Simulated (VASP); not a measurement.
Write the native input for VASP 6.6.1 that does the following.

| Quantity | Value |
| --- | --- |
| Task | single point |
| Functional | PBE |
| Potentials or basis | VASP PAW PBE potentials, release 64 (Cd_sv_GW, S) |
| Cutoff | 630 eV |
| k mesh | 12 × 12 × 4 |
| Occupations | gaussian, width 0.1 eV |
| Spin | no spin polarisation |
| Dipole correction | no |
| Further INCAR settings | ALGO = Normal; EDIFF = 1e-06; NBANDS = 55 |

The structure of Cd3S5 lies in POSCAR:

```
Cd3S5
1.0
    4.1033840024      0.0000000000      0.0000000000
   -2.0516920012      3.5536347876      0.0000000000
    0.0000000000      0.0000000000     12.4920121812
Cd S
3 5
Direct
    0.6666666667      0.3333333333      0.8757562122
    0.3333333333      0.6666666667      0.1242437878
    0.0000000000      0.0000000000      0.5000000000
    0.6666666667      0.3333333333      0.2266250987
    0.6666666667      0.3333333333      0.3946349638
    0.3333333333      0.6666666667      0.7733749013
    0.3333333333      0.6666666667      0.6053650362
    0.0000000000      0.0000000000      0.0000000000
```

The input as run:

INCAR

```
SYSTEM = Cd3S5
  PREC = Accurate
  ENCUT = 630
  EDIFF = 1E-6
  ISMEAR = 0
  SIGMA = 0.1
  LREAL = .FALSE.
  LASPH = .TRUE.
  NELM = 120
  ALGO = Normal
  ISIF = 2
  LWAVE = .FALSE.
  LCHARG = .TRUE.
  GGA = PE
  LELF = .TRUE.
  LVHAR = .TRUE.
  NBANDS = 55
  GGA_COMPAT = .FALSE.
```

KPOINTS

```
regular mesh
0
G
  12 12 4
  0 0 0
```

Potentials or basis: VASP PAW PBE potentials, release 64 (Cd_sv_GW, S).

Run with:

```console
$ cat potpaw_PBE.64/Cd_sv_GW/POTCAR potpaw_PBE.64/S/POTCAR > POTCAR
$ mpirun -np 1 vasp_std > vasp.out
```

It gave:

The pressure is -0.2 GPa, the largest force is 0.102 eV/Å and the band gap on the k mesh is zero (bands 45 and 46 overlap by 0.28 eV).

Caveat: semilocal functionals underestimate gaps, and a narrow one can read as zero.

Wall time 13 min on 1 thread of Intel(R) Xeon(R) Platinum 8488C (Sapphire Rapids), on a shared host, peak memory 0.89 GiB.
